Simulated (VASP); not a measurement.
# I (I4_1/amd) in VASP: single point with LDA

Aim: the single point of I with LDA.

Program: VASP 6.6.1. These are calculated values, not measurements. Logs are shortened: lines on timing, memory, paths and dates and some standing lists are left out, and cuts for length are marked.

### 1 The cell of the first run

The structure is tetragonal, space group I4_1/amd (No. 141). The conventional cell has a = 4.650 Å, b = 4.650 Å, c = 2.468 Å, α = 90.00°, β = 90.00°, γ = 90.00°. I (site symmetry -4m2) has 10 I at 2.41 to 2.97 Å within 3.2 Å.

### 2 Single point, LDA

INCAR reads:

```
SYSTEM = I
  PREC = Accurate
  ENCUT = 500
  EDIFF = 1E-6
  ISMEAR = -1
  SIGMA = 0.05
  LREAL = .FALSE.
  LASPH = .TRUE.
  NELM = 120
  ALGO = Normal
  ISIF = 2
  LWAVE = .FALSE.
  LCHARG = .TRUE.
  LELF = .TRUE.
  LVHAR = .TRUE.
  NBANDS = 14
  GGA_COMPAT = .FALSE.
```

KPOINTS reads:

```
Automatic mesh
0
G
  17 17 17
  0 0 0
```

POSCAR reads:

```
I
1.0
   -2.3249746267      2.3249746267      1.2341882154
    2.3249746267     -2.3249746267      1.2341882154
    2.3249746267      2.3249746267     -1.2341882154
I
2
Direct
   -0.3750000000     -0.1250000000     -0.2500000000
    0.3750000000      0.1250000000      0.2500000000
```

Potentials or basis: VASP PAW LDA potentials, release 64 (I).

Started as:

```
$ cat potpaw_LDA.64/I/POTCAR > POTCAR
$ mpirun -np 1 vasp_std > vasp.out
```

OUTCAR:

```text
SYSTEM = I
   PREC = Accurate
   ENCUT = 500
   EDIFF = 1E-6
   ISMEAR = -1
   LREAL = .FALSE.
   LASPH = .TRUE.
   NELM = 120
   ISIF = 2

 ion  position               nearest neighbor table
   1  0.625  0.875  0.750-   2 2.41   2 2.41   2 2.41   2 2.41   2 2.97   2 2.97   2 2.97   2 2.97

   2  0.375  0.125  0.250-   1 2.41   1 2.41   1 2.41   1 2.41   1 2.97   1 2.97   1 2.97   1 2.97

  LATTYP: Found a body centered tetragonal cell.
 ALAT       =     4.6499492534
 C/A-ratio  =     0.5308394342

  Lattice vectors:

 A1 = (  -2.3249746267,   2.3249746267,   1.2341882154)
 A2 = (   2.3249746267,  -2.3249746267,   1.2341882154)
 A3 = (   2.3249746267,   2.3249746267,  -1.2341882154)

Analysis of symmetry for initial positions (statically):
=====================================================================
 Subroutine PRICEL returns:
 Original cell was already a primitive cell.

 Routine SETGRP: Setting up the symmetry group for a
 body centered tetragonal supercell.

 Subroutine GETGRP returns: Found 16 space group operations
 (whereof  4 operations were pure point group operations)
 out of a pool of 16 trial point group operations.

The static configuration has the point symmetry C_2h.
 The point group associated with its full space group is D_4h.

Analysis of symmetry for dynamics (positions and initial velocities):
=====================================================================
 Subroutine PRICEL returns:
 Original cell was already a primitive cell.

 Routine SETGRP: Setting up the symmetry group for a
 body centered tetragonal supercell.

 Subroutine GETGRP returns: Found 16 space group operations
 (whereof  4 operations were pure point group operations)
 out of a pool of 16 trial point group operations.

The dynamic configuration has the point symmetry C_2h.
 The point group associated with its full space group is D_4h.

 Subroutine INISYM returns: Found 16 space group operations
 (whereof  4 operations are pure point group operations),
 and found     1 'primitive' translations

----------------------------------------------------------------------------------------

                                     Primitive cell

  volume of cell :      26.6857

  direct lattice vectors                    reciprocal lattice vectors
    -2.324974627  2.324974627  1.234188215     0.000000000  0.215056110  0.405124594
     2.324974627 -2.324974627  1.234188215     0.215056110  0.000000000  0.405124594
     2.324974627  2.324974627 -1.234188215     0.215056110  0.215056110  0.000000000

  length of vectors
     3.512012896  3.512012896  3.512012896     0.458666619  0.458666619  0.304135268

  position of ions in fractional coordinates (direct lattice)
     0.625000000  0.875000000  0.750000000
     0.375000000  0.125000000  0.250000000

  ion indices of the primitive-cell ions
   primitive index   ion index
                 1           1
                 2           2

----------------------------------------------------------------------------------------

 KPOINTS: Automatic mesh

Automatic generation of k-mesh.
 Grid dimensions read from file:
 generate k-points for:   17   17   17

 Generating k-lattice:

  Cartesian coordinates                     Fractional coordinates (reciprocal lattice)
     0.000000000  0.012650359  0.023830858     0.058823529 -0.000000000  0.000000000
     0.012650359  0.000000000  0.023830858    -0.000000000  0.058823529  0.000000000
     0.012650359  0.012650359  0.000000000     0.000000000  0.000000000  0.058823529

  Length of vectors
     0.026980389  0.026980389  0.017890310

  Shift w.r.t. Gamma in fractional coordinates (k-lattice)
     0.000000000  0.000000000  0.000000000

 Subroutine IBZKPT returns following result:
 ===========================================

 Found    405 irreducible k-points:

 Following reciprocal coordinates:
            Coordinates               Weight
  0.000000  0.000000  0.000000      1.000000
  0.058824  0.000000  0.000000      8.000000
  0.117647  0.000000  0.000000      8.000000
  0.176471  0.000000  0.000000      8.000000
  0.235294  0.000000  0.000000      8.000000
  0.294118 -0.000000  0.000000      8.000000
[... 16 lines left out ...]
 -0.176471  0.058824  0.000000     16.000000
 -0.117647  0.058824  0.000000     16.000000
 [... further k-points ...]
   k-points           NKPTS =    405   k-points in BZ     NKDIM =    405   number of bands    NBANDS=     14
   number of dos      NEDOS =    301   number of ions     NIONS =      2
   total plane-waves  NPLWV =  21952
   dimension x,y,z NGX =    28 NGY =   28 NGZ =   28
   dimension x,y,z NGXF=    56 NGYF=   56 NGZF=   56
   ions per type =               2
   NGX,Y,Z   is equivalent  to a cutoff of  13.25, 13.25, 13.25 a.u.
   NGXF,Y,Z  is equivalent  to a cutoff of  26.51, 26.51, 26.51 a.u.
 SYSTEM =  I
   PREC   = accura    normal or accurate (medium, high low for compatibility)
   ISTART =      0    job   : 0-new  1-cont  2-samecut
   ICHARG =      2    charge: 1-file 2-atom 10-const
   ISPIN  =      1    spin polarized calculation?
   LNONCOLLINEAR =      F non collinear calculations
   LSORBIT =      F    spin-orbit coupling
   LASPH  =      T    aspherical Exc in radial PAW
   ENCUT  =  500.0 eV  36.75 Ry    6.06 a.u.   6.40  6.40  6.40*2*pi/ulx,y,z
   NELM   =    120;   NELMIN=  2; NELMDL= -5     # of ELM steps
   EDIFF  = 0.1E-05   stopping-criterion for ELM
   LREAL  =      F    real-space projection
   EDIFFG = 0.1E-04   stopping-criterion for IOM
   NSW    =      0    number of steps for IOM
   IBRION =     -1    ionic relax: 0-MD 1-quasi-New 2-CG
   NFREE  =      0    steps in history (QN), initial steepest desc. (CG)
   ISIF   =      2    stress and relaxation
   ISYM   =      2    0-nonsym 1-usesym 2-fastsym
   POTIM  = 0.5000    time-step for ionic-motion
   TEBEG  =    0.0;   TEEND  =   0.0 temperature during run
   PSTRESS=    0.0 pullay stress
   NELECT =      14.0000    total number of electrons
   NUPDOWN=      -1.0000    fix difference up-down
   EMIN   =  10.00;   EMAX   =-10.00  energy-range for DOS
   EFERMI =   0.00;   METHOD = LEGACY
   ISMEAR =    -1;   SIGMA  =   0.05  broadening in eV -4-tet -1-fermi 0-gaus
   EFERMI_NEDOS =   21; number of points for ismear=-14 and -15
   IALGO  =     38    algorithm
   IMIX   =      4    mixing-type and parameters
     AMIX     =   0.40;   BMIX     =  1.00
     AMIX_MAG =   1.60;   BMIX_MAG =  1.00
  volume/ion in A,a.u.               =      13.34        90.04
  Fermi-wavevector in a.u.,A,eV,Ry     =   1.320358  2.495114 23.719638  1.743344
  Thomas-Fermi vector in A             =   2.450190
   LORBIT       =      0    0 simple, 1 ext, 2 COOP (PROOUT), +10 PAW based schemes
   GGA     = CA    functional components
   LHFCALC =     F    Hartree Fock is set to
   AEXX    =    0.0000 exact exchange contribution
   IVDW    =     0    specifies the selected vdW correction
   LEPSILON=     F    determine dielectric tensor
   LRPA    =     F    only Hartree local field effects (RPA)
 non-spin polarized calculation
  energy-cutoff  :      500.00
  volume of cell :       26.69
 maximum number of plane-waves:       697
 NGX is ok and might be reduce to    28

 number of electron      13.9999998 magnetization

 Free energy of the ion-electron system (eV)
  ---------------------------------------------------
  ext. energy  EPLUGINS =         0.00000000
  ---------------------------------------------------
  free energy    TOTEN  =        13.29600099 eV

  energy without entropy =       13.30157224  energy(sigma->0) =       13.29878662

 E-fermi :  23.9319     XC(G=0): -13.8918

 val. band max:       23.9203077340   @ k =   0.3529   0.1765   0.0000
 cond. band min:      23.9379090666   @ k =  -0.1765   0.4706   0.1765
 fundamental gap:      0.0176013326
 Fermi energy:        23.9318691306

 k-point     1 :       0.0000    0.0000    0.0000
  band No.  band energies     occupation
      1      -1.9820      2.00000
      2      11.0819      2.00000
      3      11.9575      2.00000
      4      11.9575      2.00000
      5      20.0757      2.00000
      6      25.3157      0.00000
      7      25.3157      0.00000
      8      27.3020      0.00000
      9      27.9445      0.00000
     10      30.1461      0.00000
     11      31.0078      0.00000
     12      32.6497      0.00000
     13      32.6497      0.00000
     14      32.7812      0.00000

 k-point     2 :       0.0588    0.0000    0.0000
  band No.  band energies     occupation
      1      -1.8651      2.00000
      2      10.6268      2.00000
      3      11.9792      2.00000
      4      12.6331      2.00000
      5      20.2472      2.00000
      6      24.8779      0.00000
      7      25.3807      0.00000
      8      26.5180      0.00000
      9      26.6849      0.00000
     10      29.8981      0.00000
     11      30.5657      0.00000
     12      30.8071      0.00000
     13      31.8798      0.00000
     14      34.6332      0.00000

 k-point     3 :       0.1176    0.0000    0.0000
  band No.  band energies     occupation
      1      -1.5141      2.00000
      2      10.1069      2.00000
      3      12.0508      2.00000
      4      13.8065      2.00000
      5      20.7492      2.00000
      6      23.5642      1.99872
      7      24.2434      0.00393
      8      24.9986      0.00000
      9      25.4520      0.00000
     10      28.8056      0.00000
     11      28.9232      0.00000
     12      30.5870      0.00000
     13      33.2318      0.00000
     14      36.5784      0.00000
[... 324 lines left out ...]
 k-point    23 :      -0.1765    0.0588    0.0000
  band No.  band energies     occupation
      1      -1.3621      2.00000
      2       9.1227      2.00000
      3      12.0055      2.00000
      4      14.7852      2.00000
      5      21.3357      2.00000
      6      22.5940      2.00000
      7      23.7997      1.86718
      8      24.7550      0.00000
      9      25.4021      0.00000
     10      28.9064      0.00000
     11      29.5419      0.00000
     12      31.3509      0.00000
     13      33.8967      0.00000
     14      36.2318      0.00000

 k-point    24 :      -0.1176    0.0588    0.0000
  band No.  band energies     occupation
      1      -1.7637      2.00000
      2       9.5751      2.00000
      3      12.0130      2.00000
      4      13.6030      2.00000
      5      20.6613      2.00000
      6      23.8725      1.53285
      7      25.0676      0.00000
      8      26.3208      0.00000
      9      26.7088      0.00000
     10      30.2308      0.00000
     11      30.8541      0.00000
     12      31.4266      0.00000
     13      32.2315      0.00000
     14      34.2697      0.00000

 [... further k-points ...]

------------------------ aborting loop because EDIFF is reached ----------------------------------------

  FORCE on cell =-STRESS in cart. coord.  units (eV):
  Direction    XX          YY          ZZ          XY          YZ          ZX
  --------------------------------------------------------------------------------------
  -------------------------------------------------------------------------------------
  Total       48.6289843     48.6289843     48.6705307      0.0000000     -0.0000000      0.0000000
  in kB     2919.6309503   2919.6309503   2922.1253551      0.0000000     -0.0000000      0.0000000
  external PRESSURE =    2920.4624185 kB  Pullay stress =       0.0000000 kB

 VOLUME and BASIS-vectors are now :
 -----------------------------------------------------------------------------
  energy-cutoff  :      500.00
  volume of cell :       26.69
      direct lattice vectors                 reciprocal lattice vectors
    -2.324974627  2.324974627  1.234188215     0.000000000  0.215056110  0.405124594
     2.324974627 -2.324974627  1.234188215     0.215056110  0.000000000  0.405124594
     2.324974627  2.324974627 -1.234188215     0.215056110  0.215056110  0.000000000

 POSITION                                       TOTAL-FORCE (eV/Angst)
 -----------------------------------------------------------------------------------
      2.32497      1.16249      0.92564        -0.000000     -0.000000      0.000000
     -0.00000      1.16249      0.30855         0.000000      0.000000     -0.000000
 -----------------------------------------------------------------------------------
    total drift:                               -0.000000      0.000000     -0.000000

  FREE ENERGIE OF THE ION-ELECTRON SYSTEM (eV)
  ---------------------------------------------------
  free  energy   TOTEN  =        13.2960009929 eV

  energy  without entropy=       13.3015722436  energy(sigma->0) =       13.29878662
```

Wall time 3.9 min (1 thread of Intel Xeon (Emerald Rapids), shared host); peak memory 0.24 GiB.

Results:

```
Free energy            : 13.2960 eV
Pressure               : 292.0 GPa
Band gap on the k mesh : zero (bands 7 and 8 overlap by 10.70 eV)
```

Levels at points of the mesh, in eV from the Fermi level:
| k point | band 4 | band 5 | band 6 | band 7 | band 8 | band 9 | band 10 | band 11 |
| --- | --- | --- | --- | --- | --- | --- | --- | --- |
| (0.00, 0.00, 0.00) | -11.97 | -3.86 | 1.38 | 1.38 | 3.37 | 4.01 | 6.21 | 7.08 |

Caveat: the cell stands under pressure; spin-orbit coupling is left out, which moves the levels of the heavy elements.
